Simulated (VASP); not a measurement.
# Al18H in VASP: further runs

The runs below take Al18H through single point, with PBE.

All numbers are computed with VASP 6.6.1; they aren't measurements. Logs are shortened: lines on timing, memory, paths and dates and some standing lists are left out, and cuts for length are marked.

## 1. The cell of the first run

The cell holds a slab with vacuum, 19 atoms: a = 5.707 Å, b = 9.806 Å, c = 20.290 Å, α = 90.00°, β = 90.00°, γ = 98.37°.

## 2. Single point, PBE

INCAR

```
SYSTEM = Al18H
PREC = Accurate ; ENCUT = 520
EDIFF = 1E-6 ; ISMEAR = 0
SIGMA = 0.1 ; LREAL = Auto
LASPH = .TRUE. ; NELM = 80
ALGO = Normal ; ISIF = 2
LWAVE = .FALSE. ; LCHARG = .TRUE.
LDIPOL = .TRUE. ; IDIPOL = 3
DIPOL = 0.5 0.5 0.327 ; GGA = PE
LELF = .TRUE. ; LVHAR = .TRUE.
LVACPOTAV = .TRUE. ; NBANDS = 42
```

KPOINTS

```
Automatic mesh
0
G
  5 3 1
  0 0 0
```

POSCAR

```
Al18H
1.0
    5.7070863110      0.0000000000      0.0000000000
   -1.4267715777      9.7014842373      0.0000000000
    0.0000000000      0.0000000000     20.2903703481
Al H
18 1
Direct
    0.2662216041      0.0648864163      0.1971378507
    0.7662216041      0.0648864163      0.1971378507
    0.3354806058      0.3419224231      0.2462112388
    0.8354806058      0.3419224231      0.2462112388
    0.1493324061      0.5973296244      0.2560259164
    0.6493324061      0.5973296244      0.2560259164
    0.4631842064      0.8527368258      0.2658405941
    0.9631842064      0.8527368258      0.2658405941
    0.0319772070      0.1277109165      0.3154271774
    0.5319772070      0.1277109165      0.3154271774
    0.0997917582      0.4042231291      0.3707799915
    0.5997917582      0.4042231291      0.3707799915
    0.4144000518      0.6596656508      0.3785021759
    0.9144000518      0.6596656508      0.3785021759
    0.2263076905      0.9110819252      0.3874246333
    0.7263076905      0.9110819252      0.3874246333
    0.2962427210      0.1814071991      0.4332286793
    0.7962427210      0.1814071991      0.4332286793
    0.2962427210      0.1814071991      0.5124679098
```

Potentials or basis: VASP PAW PBE potentials, release 64 (Al, H).

The run is started by

```sh
> cat potpaw_PBE.64/Al/POTCAR potpaw_PBE.64/H/POTCAR > POTCAR
> mpirun -np 1 vasp_std > vasp.out
```

OUTCAR:

```text
SYSTEM = Al18H
   PREC = Accurate
   ENCUT = 520
   EDIFF = 1E-6
   ISMEAR = 0
   LREAL = Auto
   LASPH = .TRUE.
   NELM = 80
   ISIF = 2
   GGA = PE

 ion  position               nearest neighbor table
   1  0.266  0.065  0.197-   2 2.85   2 2.85   9 2.86  10 2.86   3 2.87   7 2.87   8 2.87
   2  0.766  0.065  0.197-   1 2.85   1 2.85  10 2.86   9 2.86   4 2.87   8 2.87   7 2.87
   3  0.335  0.342  0.246-   4 2.85   4 2.85   6 2.87   5 2.87   1 2.87   9 2.89  10 2.89  12 2.96
                            11 2.97
   4  0.835  0.342  0.246-   3 2.85   3 2.85   5 2.87   6 2.87   2 2.87  10 2.89   9 2.89  11 2.96
                            12 2.97
   5  0.149  0.597  0.256-   6 2.85   6 2.85   4 2.87   3 2.87   7 2.87   8 2.87  13 2.93  14 2.93
                            11 2.99
   6  0.649  0.597  0.256-   5 2.85   5 2.85   3 2.87   4 2.87   8 2.87   7 2.87  14 2.93  13 2.93
                            12 2.99
   7  0.463  0.853  0.266-  10 2.85   8 2.85   8 2.85   1 2.87   2 2.87   5 2.87   6 2.87  16 2.90
                            15 2.91  13 2.96
   8  0.963  0.853  0.266-   9 2.85   7 2.85   7 2.85   2 2.87   1 2.87   6 2.87   5 2.87  15 2.90
                            16 2.91  14 2.96
   9  0.032  0.128  0.315-  18 2.83  17 2.83   8 2.85  10 2.85  10 2.85   1 2.86   2 2.86   3 2.89
                             4 2.89  11 2.91  15 2.93  16 2.93
  10  0.532  0.128  0.315-  17 2.83  18 2.83   7 2.85   9 2.85   9 2.85   2 2.86   1 2.86   4 2.89
                             3 2.89  12 2.91  16 2.93  15 2.93
  11  0.100  0.404  0.371-  12 2.85  12 2.85  14 2.86  13 2.87  18 2.88  17 2.89   9 2.91   4 2.96
                             3 2.97   5 2.99
  12  0.600  0.404  0.371-  11 2.85  11 2.85  13 2.86  14 2.87  17 2.88  18 2.89  10 2.91   3 2.96
                             4 2.97   6 2.99
  13  0.414  0.660  0.379-  16 2.83  15 2.83  14 2.85  14 2.85  12 2.86  11 2.87   5 2.93   6 2.93
                             7 2.96
  14  0.914  0.660  0.379-  15 2.83  16 2.83  13 2.85  13 2.85  11 2.86  12 2.87   6 2.93   5 2.93
                             8 2.96
  15  0.226  0.911  0.387-  17 2.78  14 2.83  13 2.83  16 2.85  16 2.85   8 2.90   7 2.91   9 2.93
                            10 2.93
  16  0.726  0.911  0.387-  18 2.78  13 2.83  14 2.83  15 2.85  15 2.85   7 2.90   8 2.91  10 2.93
                             9 2.93
  17  0.296  0.181  0.433-  19 1.61  15 2.78  10 2.83   9 2.83  18 2.85  18 2.85  12 2.88  11 2.89

  18  0.796  0.181  0.433-  16 2.78   9 2.83  10 2.83  17 2.85  17 2.85  11 2.88  12 2.89
  19  0.296  0.181  0.512-  17 1.61

  LATTYP: Found a simple monoclinic cell.
 ALAT       =     5.7070863110
 B/A-ratio  =     3.5552941102
 C/A-ratio  =     1.7181865164
 COS(beta)  =    -0.1455022476

  Lattice vectors:

 A1 = (   5.7070863110,   0.0000000000,   0.0000000000)
 A2 = (   0.0000000000,   0.0000000000, -20.2903703481)
 A3 = (  -1.4267715777,   9.7014842373,   0.0000000000)

Analysis of symmetry for initial positions (statically):
=====================================================================
[... 160 lines left out ...]
     AMIX     =   0.40;   BMIX     =  1.00
     AMIX_MAG =   1.60;   BMIX_MAG =  1.00
  volume/ion in A,a.u.               =      59.13       399.01
  Fermi-wavevector in a.u.,A,eV,Ry     =   0.598892  1.131741  4.880017  0.358671
  Thomas-Fermi vector in A             =   1.650167
   LORBIT       =      0    0 simple, 1 ext, 2 COOP (PROOUT), +10 PAW based schemes
   GGA     = PE    functional components
   LHFCALC =     F    Hartree Fock is set to
   AEXX    =    0.0000 exact exchange contribution
   IVDW    =     0    specifies the selected vdW correction
   LEPSILON=     F    determine dielectric tensor
   LRPA    =     F    only Hartree local field effects (RPA)
 non-spin polarized calculation
 Gauss-broadening in eV      SIGMA  =   0.10
  energy-cutoff  :      520.00
  volume of cell :     1123.42
 maximum number of plane-waves:     30284
   NGX = 21   NGY = 37   NGZ = 75

 dipolmoment           0.000000      0.000000     -0.099313 electrons x Angstroem

 number of electron      55.0000000 magnetization

 dipolmoment           0.000000      0.000000      0.088402 electrons x Angstroem

 Free energy of the ion-electron system (eV)
  ---------------------------------------------------
  ext. energy  EPLUGINS =         0.00000000
  ---------------------------------------------------
  free energy    TOTEN  =       -64.41615622 eV

  energy without entropy =      -64.35337977  energy(sigma->0) =      -64.38476800

 E-fermi :  -0.9711     XC(G=0):  -3.7273

 val. band max:       -0.9850409269   @ k =   0.0000   0.3333   0.0000
 cond. band min:      -0.9468369271   @ k =  -0.2000   0.3333   0.0000
 fundamental gap:      0.0382039998
 Fermi energy:        -0.9710951231

 k-point     1 :       0.0000    0.0000    0.0000
  band No.  band energies     occupation
      1     -11.0375      2.00000
      2      -9.5013      2.00000
      3      -9.3862      2.00000
      4      -8.7868      2.00000
      5      -6.9772      2.00000
      6      -6.9198      2.00000
[... 325 lines left out ...]
     38       1.1317      0.00000
     39       1.2727      0.00000
 [bands above 39 left out]

------------------------ aborting loop because EDIFF is reached ----------------------------------------

  FORCE on cell =-STRESS in cart. coord.  units (eV):
  Direction    XX          YY          ZZ          XY          YZ          ZX
  --------------------------------------------------------------------------------------
  -------------------------------------------------------------------------------------
  Total      -11.7859938    -11.8093156     -0.4193662      0.2181730     -0.4661213      0.0501095
  in kB      -16.8087026    -16.8419632     -0.5980830      0.3111494     -0.6647632      0.0714641
  external PRESSURE =     -11.4162496 kB  Pullay stress =       0.0000000 kB

 VOLUME and BASIS-vectors are now :
 -----------------------------------------------------------------------------
  energy-cutoff  :      520.00
  volume of cell :     1123.42
      direct lattice vectors                 reciprocal lattice vectors
     5.707086311  0.000000000  0.000000000     0.175220760  0.025769253  0.000000000
    -1.426771578  9.701484237  0.000000000     0.000000000  0.103077011  0.000000000
     0.000000000  0.000000000 20.290370348     0.000000000  0.000000000  0.049284463

 POSITION                                       TOTAL-FORCE (eV/Angst)
 -----------------------------------------------------------------------------------
      1.42677      0.62949      4.00000         0.009669      0.149386      0.056807
      4.28031      0.62949      4.00000        -0.018700      0.104897     -0.100448
      1.42677      3.31715      4.99572         0.012232      0.058175      0.074414
      4.28031      3.31715      4.99572        -0.007986     -0.019548      0.114524
      0.00000      5.79498      5.19486        -0.007317     -0.004386      0.039804
      2.85354      5.79498      5.19486         0.006392     -0.014881      0.000111
[... 11 lines left out ...]
      4.28540      1.75992      8.79037        -0.003658     -0.011673     -0.263638
      1.43186      1.75992     10.39816         0.003730      0.007315      0.021697
 -----------------------------------------------------------------------------------
    total drift:                               -0.011692     -0.028725     -0.013252

  FREE ENERGIE OF THE ION-ELECTRON SYSTEM (eV)
  ---------------------------------------------------
  free  energy   TOTEN  =       -64.4161562213 eV

  energy  without entropy=      -64.3533797709  energy(sigma->0) =      -64.38476800

 vacuum level on the upper side and lower side of the slab         3.525         3.236
```

It took 17 min on 1 thread of Intel Xeon Platinum 8259CL at 2.50GHz (Skylake/Cascade Lake), shared host; peak memory 1.1 GiB.

What came out:

```yaml
Free_energy: -64.4162 eV
Largest_force: 0.264 eV/Å
Band_gap_on_the_k_mesh: zero (an odd number of electrons rules out a gap without spin polarisation)
```

Forces on the atoms (eV/Å):
```
Al   0.010  0.149  0.057
Al  -0.019  0.105 -0.100
Al   0.012  0.058  0.074
Al  -0.008 -0.020  0.115
Al  -0.007 -0.004  0.040
Al   0.006 -0.015  0.000
Al   0.002 -0.083 -0.104
Al  -0.010 -0.099 -0.095
Al  -0.216  0.008  0.099
Al   0.220  0.003  0.099
Al   0.046 -0.049 -0.013
Al  -0.028 -0.047 -0.013
Al  -0.005  0.000  0.015
Al  -0.001 -0.010 -0.033
Al   0.033 -0.197 -0.072
Al  -0.043  0.059  0.063
Al   0.007  0.146  0.111
Al  -0.004 -0.012 -0.264
H    0.004  0.007  0.022
```

## 3. Single point, PBE

INCAR

```
PREC = Accurate
ENCUT = 520
EDIFF = 1E-6
ISMEAR = 0
SIGMA = 0.1
LREAL = Auto
LASPH = T
NELM = 60
ALGO = Normal
ISIF = 2
LWAVE = F
LCHARG = F
LDIPOL = T
IDIPOL = 3
DIPOL = 0.5 0.5 0.324
GGA = PE
NBANDS = 42
```

KPOINTS

```
Automatic mesh
0
Gamma
  5 3 1
```

POSCAR, as its differences from that of step 2:

```diff
@@ -26,2 +26,2 @@
     0.7962427210      0.1814071991      0.4332286793
-    0.2962427210      0.1814071991      0.5124679098
+    0.2962427210      0.6814071991      0.4511299384
```

Potentials or basis: VASP PAW PBE potentials, release 64 (Al, H).

The run is started by

```sh
> cat potpaw_PBE.64/Al/POTCAR potpaw_PBE.64/H/POTCAR > POTCAR
> mpirun -np 1 vasp_std > vasp.out
```

Run time: 17 min. Hardware: 1 thread of Intel Xeon Platinum 8259CL at 2.50GHz (Skylake/Cascade Lake), shared host; peak memory 1.1 GiB.

Results (log left out):

```
Free energy            : -64.1435 eV
Largest force          : 0.301 eV/Å
Band gap on the k mesh : zero (an odd number of electrons rules out a gap without spin polarisation)
```

Forces on the atoms (eV/Å):
```
Al  -0.039  0.213  0.054
Al   0.023  0.182  0.021
Al   0.045 -0.043 -0.001
Al  -0.063  0.067  0.019
Al  -0.045 -0.009  0.194
Al   0.067 -0.125  0.015
Al   0.035 -0.160  0.005
Al  -0.078 -0.074 -0.106
Al  -0.003 -0.001  0.013
Al   0.013  0.084 -0.017
Al  -0.071 -0.126 -0.089
Al   0.054 -0.027 -0.058
Al   0.261 -0.148  0.025
Al  -0.254 -0.039 -0.042
Al  -0.140  0.254 -0.006
Al   0.154  0.025 -0.061
Al  -0.011 -0.042  0.036
Al   0.015 -0.002 -0.004
H    0.038 -0.029  0.001
```

Levels at points of the mesh, in eV from the Fermi level:
```tsv
k point	band 25	band 26	band 27	band 28	band 29	band 30
(0.00, 0.00, 0.00)	-1.08	-1.06	-0.68	-0.59	-0.30	0.09
```

[end of part 1 of 2]

The gap in the log of VASP goes by the Fermi energy; the results here count the filled bands.